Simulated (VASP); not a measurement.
# PaSb (F-43m) in VASP: further runs

PaSb is run at these levels: r2SCAN, PBE; tasks: single point.

Program: VASP 6.6.1. These are calculated values, not measurements. Logs are shortened: lines on timing, memory, paths and dates and some standing lists are left out, and cuts for length are marked.

## Step 1: The cell of the first run

The structure is cubic, space group F-43m (No. 216). The conventional cell has a = 7.080 Å, b = 7.080 Å, c = 7.080 Å, α = 90.00°, β = 90.00°, γ = 90.00°. Pa (site symmetry -43m) has 4 Sb at 3.07 Å within 4.0 Å. Within 4.0 Å of Sb (site symmetry -43m) lie 4 Pa at 3.07 Å.

## Step 2: Single point, r2SCAN, collinear spin (44.37 Å³/atom)

Input file POSCAR:

```
PaSb
1.0
    0.0000000000      3.5401899035      3.5401899035
    3.5401899035      0.0000000000      3.5401899035
    3.5401899035      3.5401899035      0.0000000000
Pa Sb
1 1
Direct
    0.0000000000      0.0000000000      0.0000000000
    0.2500000000      0.2500000000      0.2500000000
```

Input file INCAR.step1:

```
PREC = Accurate
ENCUT = 520
ISMEAR = 0
SIGMA = 0.05
LREAL = F
LASPH = T
NELM = 150
ISPIN = 2
MAGMOM = 1.66 0
LMAXMIX = 6
NBANDS = 20
GGA = PE
ALGO = Normal
EDIFF = 1E-4
LWAVE = T
LCHARG = F
```

Input file INCAR.step2:

```
PREC = Accurate
ENCUT = 520
EDIFF = 1E-7
ISMEAR = 0
SIGMA = 0.05
LREAL = F
LASPH = T
NELM = 150
ALGO = Normal
ISIF = 2
LWAVE = F
LCHARG = F
ISPIN = 2
MAGMOM = 1.66 0
LORBIT = 11
LMAXMIX = 6
METAGGA = R2SCAN
LMIXTAU = T
NBANDS = 20
ISTART = 1
```

Input file KPOINTS:

```
Automatic mesh
0
Gamma
  8 8 8
```

Potentials or basis: VASP PAW PBE potentials, release 64 (Pa, Sb).

Launch:

```sh
$ cat potpaw_PBE.64/Pa/POTCAR potpaw_PBE.64/Sb/POTCAR > POTCAR
$ cp INCAR.step1 INCAR
$ mpirun -np 1 vasp_std > vasp.out
$ cp INCAR.step2 INCAR
$ mpirun -np 1 vasp_std > vasp.out
```

OUTCAR:

```text
PREC = Accurate
   ENCUT = 520
   EDIFF = 1E-7
   ISMEAR = 0
   LREAL = F
   LASPH = T
   NELM = 150
   ISIF = 2
   ISPIN = 2
   LORBIT = 11
   METAGGA = R2SCAN
   ISTART = 1

 ion  position               nearest neighbor table
   1  0.000  0.000  0.000-   2 3.07   2 3.07   2 3.07   2 3.07
   2  0.250  0.250  0.250-   1 3.07   1 3.07   1 3.07   1 3.07

  LATTYP: Found a face centered cubic cell.
 ALAT       =     7.0803798070

  Lattice vectors:

 A1 = (   0.0000000000,   3.5401899035,   3.5401899035)
 A2 = (   3.5401899035,   0.0000000000,   3.5401899035)
 A3 = (   3.5401899035,   3.5401899035,   0.0000000000)

Analysis of symmetry for initial positions (statically):
=====================================================================
 Subroutine PRICEL returns:
 Original cell was already a primitive cell.

 Routine SETGRP: Setting up the symmetry group for a
 face centered cubic supercell.

 Subroutine GETGRP returns: Found 24 space group operations
 (whereof 24 operations were pure point group operations)
 out of a pool of 48 trial point group operations.

The static configuration has the point symmetry T_d .

Analysis of symmetry for dynamics (positions and initial velocities):
=====================================================================
 Subroutine PRICEL returns:
 Original cell was already a primitive cell.

 Routine SETGRP: Setting up the symmetry group for a
 face centered cubic supercell.

 Subroutine GETGRP returns: Found 24 space group operations
 (whereof 24 operations were pure point group operations)
 out of a pool of 48 trial point group operations.

The dynamic configuration has the point symmetry T_d .

Analysis of structural, dynamic, and magnetic symmetry:
=====================================================================
 Subroutine PRICEL returns:
 Original cell was already a primitive cell.

 Routine SETGRP: Setting up the symmetry group for a
 face centered cubic supercell.

 Subroutine GETGRP returns: Found 24 space group operations
 (whereof 24 operations were pure point group operations)
 out of a pool of 48 trial point group operations.

The overall configuration has the point symmetry T_d .

 Subroutine INISYM returns: Found 24 space group operations
 (whereof 24 operations are pure point group operations),
 and found     1 'primitive' translations

----------------------------------------------------------------------------------------

                                     Primitive cell
[... 115 lines left out ...]
   LORBIT       =     11    0 simple, 1 ext, 2 COOP (PROOUT), +10 PAW based schemes
   METAGGA = R2SCAN    functional components
   LHFCALC =     F    Hartree Fock is set to
   AEXX    =    0.0000 exact exchange contribution
   IVDW    =     0    specifies the selected vdW correction
   LEPSILON=     F    determine dielectric tensor
   LRPA    =     F    only Hartree local field effects (RPA)
 spin polarized calculation
 Gauss-broadening in eV      SIGMA  =   0.05
  energy-cutoff  :      520.00
  volume of cell :       88.74
 maximum number of plane-waves:      2421
 NGX is ok and might be reduce to    40
   NGX = 19   NGY = 19   NGZ = 19

 number of electron      18.0000000 magnetization       1.9999896

 Free energy of the ion-electron system (eV)
  ---------------------------------------------------
  ext. energy  EPLUGINS =         0.00000000
  ---------------------------------------------------
  free energy    TOTEN  =      -102.07573634 eV

  energy without entropy =     -102.06935819  energy(sigma->0) =     -102.07254726

 E-fermi :   5.3164     XC(G=0):  -8.8776

 val. band max:        5.3130204142   @ k =  -0.2500   0.5000   0.2500
 cond. band min:       5.3187027801   @ k =  -0.2500   0.3750   0.1250
 fundamental gap:      0.0056823659
 Fermi energy:         5.3163939594

 spin component 1

 k-point     1 :       0.0000    0.0000    0.0000
  band No.  band energies     occupation
      1     -38.8131      1.00000
      2     -14.8558      1.00000
      3     -14.8555      1.00000
      4     -14.8555      1.00000
      5      -4.7896      1.00000
      6       2.3431      1.00000
[... 541 lines left out ...]
     19       8.6849      0.00000
     20       9.1497      0.00000

 [... further k-points ...]

 spin component 2

 k-point     1 :       0.0000    0.0000    0.0000
  band No.  band energies     occupation
      1     -37.9475      1.00000
      2     -14.2400      1.00000
      3     -14.2398      1.00000
      4     -14.2398      1.00000
      5      -4.7642      1.00000
      6       2.6272      1.00000
[... 541 lines left out ...]
     19       9.4503      0.00000
     20       9.6854      0.00000

 [... further k-points ...]

------------------------ aborting loop because EDIFF is reached ----------------------------------------

  FORCE on cell =-STRESS in cart. coord.  units (eV):
  Direction    XX          YY          ZZ          XY          YZ          ZX
  --------------------------------------------------------------------------------------
  -------------------------------------------------------------------------------------
  Total       -0.4631051     -0.4631051     -0.4631051     -0.0000000      0.0000000      0.0000000
  in kB       -8.3614278     -8.3614278     -8.3614278     -0.0000000      0.0000000      0.0000000
  external PRESSURE =      -8.3614278 kB  Pullay stress =       0.0000000 kB

 VOLUME and BASIS-vectors are now :
 -----------------------------------------------------------------------------
  energy-cutoff  :      520.00
  volume of cell :       88.74
      direct lattice vectors                 reciprocal lattice vectors
     0.000000000  3.540189903  3.540189903    -0.141235361  0.141235361  0.141235361
     3.540189903  0.000000000  3.540189903     0.141235361 -0.141235361  0.141235361
     3.540189903  3.540189903  0.000000000     0.141235361  0.141235361 -0.141235361

 POSITION                                       TOTAL-FORCE (eV/Angst)
 -----------------------------------------------------------------------------------
      0.00000      0.00000      0.00000        -0.000000     -0.000000     -0.000000
      1.77009      1.77009      1.77009         0.000000      0.000000      0.000000
 -----------------------------------------------------------------------------------
    total drift:                               -0.000000     -0.000000     -0.000000

  FREE ENERGIE OF THE ION-ELECTRON SYSTEM (eV)
  ---------------------------------------------------
  free  energy   TOTEN  =      -102.0757363363 eV

  energy  without entropy=     -102.0693581908  energy(sigma->0) =     -102.07254726

 total charge

# of ion       s       p       d       f       tot
--------------------------------------------------
    1        2.121   5.801   0.884   1.533  10.338
    2        1.103   1.486   0.017   0.000   2.606
--------------------------------------------------
tot          3.224   7.287   0.900   1.533  12.944

 magnetization (x)

# of ion       s       p       d       f       tot
--------------------------------------------------
    1        0.030   0.035   0.221   1.334   1.621
    2       -0.009  -0.058   0.012   0.000  -0.055
--------------------------------------------------
tot          0.022  -0.022   0.233   1.334   1.567
```

Wall time 5.4 min (1 thread of Intel Xeon Platinum 8488C (Sapphire Rapids), shared host); peak memory 0.38 GiB.

Results:

| Item | Value |
| --- | --- |
| Free energy | -102.0757 eV |
| Pressure | -0.8 GPa |
| Band gap on the k mesh | zero (filled and empty bands overlap) |
| Net moment | 2.00 μB per cell |
| Site moments | Pa +1.62; Sb -0.06 μB |
| Valence electrons inside the program's atomic spheres | Pa 10.34; Sb 2.61 |

Levels at points of the mesh, in eV from the Fermi level:
Spin up:
```
           k point  band 7  band 8  band 9  band 10  band 11  band 12  band 13  band 14
(0.00, 0.00, 0.00)   -2.97   -2.97   -1.31     0.08     0.09     0.09     1.11     1.11
(0.50, 0.00, 0.00)   -2.54   -2.54   -0.88    -0.11     0.19     0.19     0.73     0.73
(0.50, 0.50, 0.00)   -1.76   -1.76   -0.74    -0.70     0.14     0.14     0.27     0.81
```
Spin down:
```csv
k point,band 6,band 7,band 8,band 9,band 10,band 11
"(0.00, 0.00, 0.00)",-2.69,-2.69,-2.69,0.73,1.38,1.38
"(0.50, 0.00, 0.00)",-3.04,-2.34,-2.34,1.01,1.02,1.12
"(0.50, 0.50, 0.00)",-3.73,-1.66,-1.66,0.39,1.07,1.26
```

Caveat: the PAW data sets were made with another functional, which shifts forces and pressure a little; spin-orbit coupling is left out, which moves the levels of the heavy elements.

## Step 3: Single point, PBE, collinear spin

This run uses another cell than the first one, of 43.81 Å³/atom.

Input file INCAR:

```
SYSTEM = PaSb
ALGO     = Normal         ! electronic algorithm
EDIFF    = 1E-6           ! SCF threshold, eV
ENCUT    = 520            ! plane-wave cutoff, eV
GGA      = PE             ! functional
ISIF     = 2              ! what is computed and relaxed
ISMEAR   = 0              ! smearing method
ISPIN    = 2              ! spin polarisation
LASPH    = .TRUE.         ! aspherical terms in the spheres
LCHARG   = .FALSE.        ! write CHGCAR
LMAXMIX  = 6              ! l up to which the mixer works
LORBIT   = 11             ! projections on sites
LREAL    = .FALSE.        ! projectors in reciprocal space
LWAVE    = .FALSE.        ! write WAVECAR
MAGMOM   = 2 0            ! initial moments
NBANDS   = 20             ! bands
NELM     = 150            ! most SCF steps
PREC     = Accurate       ! precision mode
SIGMA    = 0.05           ! smearing width, eV
```

Input file KPOINTS:

```
k-points
0
G
  6 6 6
  0 0 0
```

Input file POSCAR:

```
PaSb
1.0
    0.0000000000      3.5252624589      3.5252624589
    3.5252624589      0.0000000000      3.5252624589
    3.5252624589      3.5252624589      0.0000000000
Pa Sb
1 1
Direct
    0.0000000000      0.0000000000      0.0000000000
    0.2500000000      0.2500000000      0.2500000000
```

Potentials or basis: VASP PAW PBE potentials, release 64 (Pa, Sb).

Launch:

```sh
$ cat potpaw_PBE.64/Pa/POTCAR potpaw_PBE.64/Sb/POTCAR > POTCAR
$ mpirun -np 1 vasp_std > vasp.out
```

Wall time 36 s (1 thread of Intel Xeon 6975P-C (Granite Rapids), shared host); peak memory 0.31 GiB.

The run converged. Its results:

* Free energy: -12.4888 eV
* Pressure: -0.6 GPa
* Band gap on the k mesh: zero (filled and empty bands overlap)
* Net moment: 2.00 μB per cell
* Site moments: Pa +1.54; Sb -0.04 μB
* Valence electrons inside the program's atomic spheres: Pa 10.41; Sb 2.60

Levels at points of the mesh, in eV from the Fermi level:
Spin up:
| k point | band 7 | band 8 | band 9 | band 10 | band 11 | band 12 | band 13 | band 14 |
| --- | --- | --- | --- | --- | --- | --- | --- | --- |
| (0.00, 0.00, 0.00) | -2.74 | -2.74 | -0.95 | 0.07 | 0.07 | 0.07 | 0.47 | 0.47 |
| (0.50, 0.00, 0.00) | -2.36 | -2.36 | -0.40 | -0.12 | 0.14 | 0.14 | 0.23 | 0.23 |
| (0.50, 0.50, 0.00) | -1.61 | -1.61 | -0.59 | -0.27 | 0.11 | 0.11 | 0.22 | 0.27 |
Spin down:
```tsv
k point	band 5	band 6	band 7	band 8	band 9	band 10	band 11	band 12
(0.00, 0.00, 0.00)	-9.62	-2.49	-2.49	-2.49	0.30	0.93	0.93	0.93
(0.50, 0.00, 0.00)	-8.96	-2.85	-2.16	-2.16	0.64	0.71	0.71	1.02
(0.50, 0.50, 0.00)	-8.71	-3.56	-1.45	-1.45	0.32	0.75	0.85	0.88
```

Caveat: spin-orbit coupling is left out, which moves the levels of the heavy elements.

## Step 4: Single point, PBE, collinear spin (43.63 Å³/atom)

This run uses another cell than the first one, of 43.63 Å³/atom.

Input file INCAR:

```
SYSTEM = PaSb
PREC = Accurate
ENCUT = 520
EDIFF = 1E-7
ISMEAR = 0
SIGMA = 0.05
LREAL = .False.
LASPH = .True.
NELM = 150
ALGO = Normal
ISIF = 2
LWAVE = .False.
LCHARG = .True.
ISPIN = 2
MAGMOM = 1.54 0
LORBIT = 11
LMAXMIX = 6
GGA = PE
LELF = .True.
LVHAR = .True.
NBANDS = 20
```

Input file KPOINTS:

```
Automatic mesh
0
Gamma
  6 6 6
  0 0 0
```

Input file POSCAR:

```
PaSb
1.0
    0.0000000000      3.5204214350      3.5204214350
    3.5204214350      0.0000000000      3.5204214350
    3.5204214350      3.5204214350      0.0000000000
Pa Sb
1 1
Direct
    0.0000000000      0.0000000000      0.0000000000
    0.2500000000      0.2500000000      0.2500000000
```

Launch:

```sh
$ cat potpaw_PBE.64/Pa/POTCAR potpaw_PBE.64/Sb/POTCAR > POTCAR
$ mpirun -np 1 vasp_std > vasp.out
```

Wall time 43 s (1 thread of Intel Xeon 6975P-C (Granite Rapids), shared host); peak memory 0.31 GiB.

Results (log left out):

| Quantity | Value |
| --- | --- |
| Free energy | -12.4900 eV |
| Pressure | -0.4 GPa |
| Band gap on the k mesh | zero (filled and empty bands overlap) |
| Net moment | 2.00 μB per cell |
| Site moments | Pa +1.54; Sb -0.04 μB |
| Valence electrons inside the program's atomic spheres | Pa 10.41; Sb 2.60 |

Levels at points of the mesh, in eV from the Fermi level:
Spin up:
| k point | band 6 | band 7 | band 8 | band 9 | band 10 | band 11 | band 12 | band 13 | band 14 | band 15 |
| --- | --- | --- | --- | --- | --- | --- | --- | --- | --- | --- |
| (0.00, 0.00, 0.00) | -2.75 | -2.75 | -2.75 | -0.95 | 0.07 | 0.07 | 0.07 | 0.47 | 0.47 | 0.47 |
| (0.50, 0.00, 0.00) | -3.16 | -2.37 | -2.37 | -0.40 | -0.12 | 0.14 | 0.14 | 0.23 | 0.23 | 0.48 |
| (0.50, 0.50, 0.00) | -3.80 | -1.61 | -1.61 | -0.59 | -0.27 | 0.11 | 0.11 | 0.22 | 0.27 | 0.61 |
Spin down:
| k point | band 6 | band 7 | band 8 | band 9 | band 10 | band 11 |
| --- | --- | --- | --- | --- | --- | --- |
| (0.00, 0.00, 0.00) | -2.50 | -2.50 | -2.50 | 0.30 | 0.93 | 0.93 |
| (0.50, 0.00, 0.00) | -2.86 | -2.16 | -2.16 | 0.64 | 0.71 | 0.71 |
| (0.50, 0.50, 0.00) | -3.57 | -1.45 | -1.45 | 0.32 | 0.75 | 0.85 |

Caveat: spin-orbit coupling is left out, which moves the levels of the heavy elements.

(Continued in part 2 of 2.)

The gap in the log of VASP goes by the Fermi energy; the results here count the filled bands.